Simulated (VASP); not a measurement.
# TiSi (Amm2) in VASP: single point with PBEsol

Aim: the single point of TiSi with PBEsol.

All numbers are computed with VASP 6.6.1; they aren't measurements. Logs are shortened: lines on timing, memory, paths and dates and some standing lists are left out, and cuts for length are marked.

## (1) The cell of the first run

It takes space group Amm2 (No. 38, orthorhombic). The conventional cell has a = 3.989 Å, b = 3.794 Å, c = 4.493 Å, α = 90.00°, β = 90.00°, γ = 90.00°. Ti (site symmetry mm2) has 8 Si at 2.75 to 3.04 Å and 4 Ti at 2.94 Å within 3.6 Å. Within 3.6 Å of Si (site symmetry mm2) lie 8 Ti at 2.75 to 3.04 Å and 4 Si at 2.94 Å.

## (2) Single point, PBEsol (strain +0.050 along x and y, +0.050 along z)

INCAR reads:

```
PREC = Accurate
ENCUT = 500
EDIFF = 1E-6
ISMEAR = 0
SIGMA = 0.15
LREAL = F
LASPH = T
NELM = 120
ALGO = Normal
ISIF = 2
LWAVE = F
LCHARG = F
GGA = PS
NBANDS = 15
GGA_COMPAT = F
```

KPOINTS reads:

```
Automatic mesh
0
Gamma
  12 18 18
```

POSCAR reads:

```
TiSi
1.0
    3.9888964500      0.0000000000      0.0000000000
    0.0000000000      1.8970318500      2.2464550500
    0.0000000000     -1.8970318500      2.2464550500
Ti Si
1 1
Direct
    0.0000000000      0.0448360000      0.0448360000
    0.5000000000      0.5566640000      0.5566640000
```

Potentials or basis: VASP PAW PBE potentials, release 64 (Ti_sv, Si).

Run with:

```
$ cat potpaw_PBE.64/Ti_sv/POTCAR potpaw_PBE.64/Si/POTCAR > POTCAR
$ mpirun -np 1 vasp_std > vasp.out
```

OUTCAR:

```text
PREC = Accurate
   ENCUT = 500
   EDIFF = 1E-6
   ISMEAR = 0
   LREAL = F
   LASPH = T
   NELM = 120
   ISIF = 2
   GGA = PS

 ion  position               nearest neighbor table
   1  0.000  0.045  0.045-   2 2.75   2 2.75   2 2.75   2 2.75   2 2.96   2 2.96
   2  0.500  0.557  0.557-   1 2.75   1 2.75   1 2.75   1 2.75   1 2.96   1 2.96

  LATTYP: Found a base centered orthorhombic cell.
 ALAT       =     3.7940637000
 B/A-ratio  =     1.1841946934
 C/A-ratio  =     1.0513519976

  Lattice vectors:

 A1 = (   0.0000000000,   1.8970318500,  -2.2464550500)
 A2 = (   0.0000000000,   1.8970318500,   2.2464550500)
 A3 = (   3.9888964500,   0.0000000000,   0.0000000000)

Analysis of symmetry for initial positions (statically):
=====================================================================
 Subroutine PRICEL returns:
 Original cell was already a primitive cell.

 Routine SETGRP: Setting up the symmetry group for a
 base centered orthorhombic supercell.

 Subroutine GETGRP returns: Found  4 space group operations
 (whereof  4 operations were pure point group operations)
 out of a pool of  8 trial point group operations.

The static configuration has the point symmetry C_2v.

Analysis of symmetry for dynamics (positions and initial velocities):
=====================================================================
 Subroutine PRICEL returns:
 Original cell was already a primitive cell.

 Routine SETGRP: Setting up the symmetry group for a
 base centered orthorhombic supercell.

 Subroutine GETGRP returns: Found  4 space group operations
 (whereof  4 operations were pure point group operations)
 out of a pool of  8 trial point group operations.

The dynamic configuration has the point symmetry C_2v.

 Subroutine INISYM returns: Found  4 space group operations
 (whereof  4 operations are pure point group operations),
 and found     1 'primitive' translations

----------------------------------------------------------------------------------------

                                     Primitive cell

  volume of cell :      33.9981

  direct lattice vectors                    reciprocal lattice vectors
     3.988896450  0.000000000  0.000000000     0.250695904  0.000000000  0.000000000
     0.000000000  1.897031850  2.246455050     0.000000000  0.263569639  0.222572893
     0.000000000 -1.897031850  2.246455050     0.000000000 -0.263569639  0.222572893

  length of vectors
     3.988896450  2.940287423  2.940287423     0.250695904  0.344974850  0.344974850

  position of ions in fractional coordinates (direct lattice)
     0.000000000  0.044836000  0.044836000
     0.500000000  0.556664000  0.556664000

  ion indices of the primitive-cell ions
   primitive index   ion index
                 1           1
                 2           2

----------------------------------------------------------------------------------------

 KPOINTS: Automatic mesh

Automatic generation of k-mesh.
 Grid dimensions read from file:
 generate k-points for:   12   18   18

 Generating k-lattice:

  Cartesian coordinates                     Fractional coordinates (reciprocal lattice)
     0.020891325  0.000000000  0.000000000     0.083333333  0.000000000  0.000000000
     0.000000000  0.014642758  0.012365161     0.000000000  0.055555556  0.000000000
     0.000000000 -0.014642758  0.012365161     0.000000000  0.000000000  0.055555556

  Length of vectors
     0.020891325  0.019165269  0.019165269

  Shift w.r.t. Gamma in fractional coordinates (k-lattice)
     0.000000000  0.000000000  0.000000000

 Subroutine IBZKPT returns following result:
 ===========================================

 Found    637 irreducible k-points:

 Following reciprocal coordinates:
            Coordinates               Weight
  0.000000  0.000000  0.000000      1.000000
  0.083333  0.000000  0.000000      2.000000
  0.166667  0.000000  0.000000      2.000000
  0.250000  0.000000  0.000000      2.000000
  0.333333  0.000000  0.000000      2.000000
  0.416667  0.000000  0.000000      2.000000
[... 16 lines left out ...]
  0.083333  0.166667 -0.000000      8.000000
  0.166667  0.166667 -0.000000      8.000000
 [... further k-points ...]
   k-points           NKPTS =    637   k-points in BZ     NKDIM =    637   number of bands    NBANDS=     15
   number of dos      NEDOS =    301   number of ions     NIONS =      2
   total plane-waves  NPLWV =  17280
   dimension x,y,z NGX =    30 NGY =   24 NGZ =   24
   dimension x,y,z NGXF=    60 NGYF=   48 NGZF=   48
   ions per type =               1   1
   NGX,Y,Z   is equivalent  to a cutoff of  12.50, 13.57, 13.57 a.u.
   NGXF,Y,Z  is equivalent  to a cutoff of  25.01, 27.14, 27.14 a.u.
 SYSTEM =  unknown system
   PREC   = accura    normal or accurate (medium, high low for compatibility)
   ISTART =      0    job   : 0-new  1-cont  2-samecut
   ICHARG =      2    charge: 1-file 2-atom 10-const
   ISPIN  =      1    spin polarized calculation?
   LNONCOLLINEAR =      F non collinear calculations
   LSORBIT =      F    spin-orbit coupling
   LASPH  =      T    aspherical Exc in radial PAW
   ENCUT  =  500.0 eV  36.75 Ry    6.06 a.u.   7.27  5.36  5.36*2*pi/ulx,y,z
   NELM   =    120;   NELMIN=  2; NELMDL= -5     # of ELM steps
   EDIFF  = 0.1E-05   stopping-criterion for ELM
   LREAL  =      F    real-space projection
   EDIFFG = 0.1E-04   stopping-criterion for IOM
   NSW    =      0    number of steps for IOM
   IBRION =     -1    ionic relax: 0-MD 1-quasi-New 2-CG
   NFREE  =      0    steps in history (QN), initial steepest desc. (CG)
   ISIF   =      2    stress and relaxation
   ISYM   =      2    0-nonsym 1-usesym 2-fastsym
   POTIM  = 0.5000    time-step for ionic-motion
   TEBEG  =    0.0;   TEEND  =   0.0 temperature during run
   PSTRESS=    0.0 pullay stress
   NELECT =      16.0000    total number of electrons
   NUPDOWN=      -1.0000    fix difference up-down
   EMIN   =  10.00;   EMAX   =-10.00  energy-range for DOS
   EFERMI =   0.00;   METHOD = LEGACY
   ISMEAR =     0;   SIGMA  =   0.15  broadening in eV -4-tet -1-fermi 0-gaus
   EFERMI_NEDOS =   21; number of points for ismear=-14 and -15
   IALGO  =     38    algorithm
   IMIX   =      4    mixing-type and parameters
     AMIX     =   0.40;   BMIX     =  1.00
     AMIX_MAG =   1.60;   BMIX_MAG =  1.00
  volume/ion in A,a.u.               =      17.00       114.72
  Fermi-wavevector in a.u.,A,eV,Ry     =   1.273395  2.406368 22.062319  1.621535
  Thomas-Fermi vector in A             =   2.406221
   LORBIT       =      0    0 simple, 1 ext, 2 COOP (PROOUT), +10 PAW based schemes
   GGA     = PS    functional components
   LHFCALC =     F    Hartree Fock is set to
   AEXX    =    0.0000 exact exchange contribution
   IVDW    =     0    specifies the selected vdW correction
   LEPSILON=     F    determine dielectric tensor
   LRPA    =     F    only Hartree local field effects (RPA)
 non-spin polarized calculation
 Gauss-broadening in eV      SIGMA  =   0.15
  energy-cutoff  :      500.00
  volume of cell :       34.00
 maximum number of plane-waves:       888
 NGX is ok and might be reduce to    30
   NGX = 15   NGY = 11   NGZ = 11

 number of electron      16.0000001 magnetization

 Free energy of the ion-electron system (eV)
  ---------------------------------------------------
  ext. energy  EPLUGINS =         0.00000000
  ---------------------------------------------------
  free energy    TOTEN  =       -14.96496070 eV

  energy without entropy =      -14.95005592  energy(sigma->0) =      -14.95750831

 E-fermi :   8.2630     XC(G=0): -11.1594

 val. band max:        8.2597766254   @ k =   0.1667  -0.4444   0.3889
 cond. band min:       8.2652544386   @ k =   0.2500   0.3333   0.2222
 fundamental gap:      0.0054778132
 Fermi energy:         8.2630277156

 k-point     1 :       0.0000    0.0000    0.0000
  band No.  band energies     occupation
      1     -48.5124      2.00000
      2     -24.9878      2.00000
      3     -24.6768      2.00000
      4     -24.5962      2.00000
      5      -2.5195      2.00000
      6       6.2565      2.00000
      7       6.6987      2.00000
      8       7.4309      2.00000
      9       9.6436      0.00000
     10      10.2144      0.00000
     11      10.6018      0.00000
     12      12.6336      0.00000
     13      13.3943      0.00000
     14      13.5399      0.00000
     15      16.4298      0.00000

 k-point     2 :       0.0833    0.0000    0.0000
  band No.  band energies     occupation
      1     -48.5123      2.00000
      2     -24.9893      2.00000
      3     -24.6768      2.00000
      4     -24.5962      2.00000
      5      -2.4638      2.00000
      6       5.5996      2.00000
      7       7.2340      2.00000
      8       7.4453      2.00000
      9       9.5517      0.00000
     10      10.1736      0.00000
     11      10.6060      0.00000
     12      12.8068      0.00000
     13      13.5756      0.00000
     14      13.6941      0.00000
     15      16.3401      0.00000

 k-point     3 :       0.1667    0.0000    0.0000
  band No.  band energies     occupation
      1     -48.5122      2.00000
      2     -24.9931      2.00000
      3     -24.6766      2.00000
      4     -24.5960      2.00000
      5      -2.3021      2.00000
      6       4.7140      2.00000
      7       7.4850      2.00000
      8       7.7919      1.99999
      9       9.3355      0.00000
     10      10.0695      0.00000
     11      10.6174      0.00000
     12      13.2611      0.00000
     13      13.8532      0.00000
     14      14.3504      0.00000
     15      16.1057      0.00000
[... 343 lines left out ...]
 k-point    23 :       0.0833    0.1667   -0.0000
  band No.  band energies     occupation
      1     -48.5030      2.00000
      2     -24.9792      2.00000
      3     -24.7337      2.00000
      4     -24.6187      2.00000
      5      -1.9806      2.00000
      6       5.8183      2.00000
      7       7.0021      2.00000
      8       7.3297      2.00000
      9       9.8901      0.00000
     10      10.1658      0.00000
     11      10.3054      0.00000
     12      10.8561      0.00000
     13      13.5874      0.00000
     14      13.9812      0.00000
     15      17.5324      0.00000

 k-point    24 :       0.1667    0.1667   -0.0000
  band No.  band energies     occupation
      1     -48.5029      2.00000
      2     -24.9828      2.00000
      3     -24.7334      2.00000
      4     -24.6185      2.00000
      5      -1.8323      2.00000
      6       5.0252      2.00000
      7       7.1965      2.00000
      8       7.5989      2.00000
      9       9.6611      0.00000
     10       9.9786      0.00000
     11      10.2990      0.00000
     12      11.2746      0.00000
     13      13.8604      0.00000
     14      14.6552      0.00000
     15      17.3813      0.00000

 [... further k-points ...]
[... 5 lines left out ...]
  --------------------------------------------------------------------------------------
  -------------------------------------------------------------------------------------
  Total       -4.1842749     -3.8873616     -3.3935459      0.0000000      0.0000000      0.0000000
  in kB     -197.1858182   -183.1936492   -159.9223604      0.0000000      0.0000000      0.0000000
  external PRESSURE =    -180.1006093 kB  Pullay stress =       0.0000000 kB

 VOLUME and BASIS-vectors are now :
 -----------------------------------------------------------------------------
  energy-cutoff  :      500.00
  volume of cell :       34.00
      direct lattice vectors                 reciprocal lattice vectors
     3.988896450  0.000000000  0.000000000     0.250695904  0.000000000  0.000000000
     0.000000000  1.897031850  2.246455050     0.000000000  0.263569639  0.222572893
     0.000000000 -1.897031850  2.246455050     0.000000000 -0.263569639  0.222572893

 POSITION                                       TOTAL-FORCE (eV/Angst)
 -----------------------------------------------------------------------------------
      0.00000      0.00000      0.20144         0.000000      0.000000      0.000158
      1.99445      0.00000      2.50104         0.000000      0.000000     -0.000158
 -----------------------------------------------------------------------------------
    total drift:                                0.000000      0.000000     -0.000311

  FREE ENERGIE OF THE ION-ELECTRON SYSTEM (eV)
  ---------------------------------------------------
  free  energy   TOTEN  =       -14.9649606970 eV

  energy  without entropy=      -14.9500559203  energy(sigma->0) =      -14.95750831
```

Run time: 3 min. Hardware: 1 thread of Intel Xeon 8481C, shared host; peak memory 0.4 GiB.

Results:

| Item | Value |
| --- | --- |
| Free energy | -14.9650 eV |
| Pressure | -18.0 GPa |
| Band gap on the k mesh | zero (bands 8 and 9 overlap by 1.25 eV) |

Levels at points of the mesh, in eV from the Fermi level:
```tsv
k point	band 5	band 6	band 7	band 8	band 9	band 10	band 11	band 12
(0.00, 0.00, 0.00)	-10.78	-2.01	-1.56	-0.83	1.38	1.95	2.34	4.37
(0.50, 0.00, 0.00)	-9.65	-5.94	-0.60	0.45	0.52	1.46	2.40	6.79
(0.00, 0.50, 0.00)	-7.32	-5.58	-2.40	-0.71	1.43	1.90	3.48	4.40
(0.50, 0.50, 0.00)	-7.37	-4.23	-2.49	-1.53	1.19	1.51	1.57	2.58
(0.00, 0.50, 0.50)	-5.54	-3.41	-1.28	-0.95	-0.60	-0.13	2.06	2.73
(0.50, 0.50, 0.50)	-4.19	-3.65	-3.21	-2.80	1.73	2.15	2.77	3.40
```

Caveat: the cell differs from its parent crystal (strain +0.050 along x and y, +0.050 along z); the cell stands under tension; the PAW data sets were made with another functional, which shifts forces and pressure a little.
